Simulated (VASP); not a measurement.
Write the native input for VASP 6.6.1 that does the following.

- Task: single point
- Functional: PBE
- Potentials or basis: VASP PAW PBE potentials, release 64 (Si)
- Cutoff: 500 eV
- k mesh: 6 × 6 × 6
- Occupations: gaussian, width 0.05 eV
- Spin: no spin polarisation
- Dipole correction: no
- Further INCAR settings: ALGO = Normal; EDIFF = 1e-06; NBANDS = 11

The structure of Si lies in POSCAR:

```
Si
1.0
    0.0000000000      2.7357621192      2.7357621192
    2.7357621192      0.0000000000      2.7357621192
    2.7357621192      2.7357621192      0.0000000000
Si
2
Direct
    0.5000000000      0.5000000000      0.5000000000
    0.7500000000      0.7500000000      0.7500000000
```

These files were run (other wordings do the same):

INCAR

```
SYSTEM = Si
PREC = Accurate
ENCUT = 500
EDIFF = 1E-6
ISMEAR = 0
SIGMA = 0.05
LREAL = .False.
LASPH = .True.
NELM = 120
ALGO = Normal
ISIF = 2
LWAVE = .False.
LCHARG = .False.
GGA = PE
NBANDS = 11
GGA_COMPAT = .False.
```

KPOINTS

```
regular mesh
0
Gamma
  6 6 6
  0 0 0
```

Potentials or basis: VASP PAW PBE potentials, release 64 (Si).

Command:

```bash
$ cat potpaw_PBE.64/Si/POTCAR > POTCAR
$ mpirun -np 1 vasp_std > vasp.out
```

It gave:

| Property | Result |
| --- | --- |
| Pressure | -0.1 GPa |
| Band gap on the k mesh | 0.75 eV (least direct gap 2.55 eV) |

It took 5.8 s on 1 thread of Intel Xeon 8481C (shared host), peak memory 0.14 GiB.
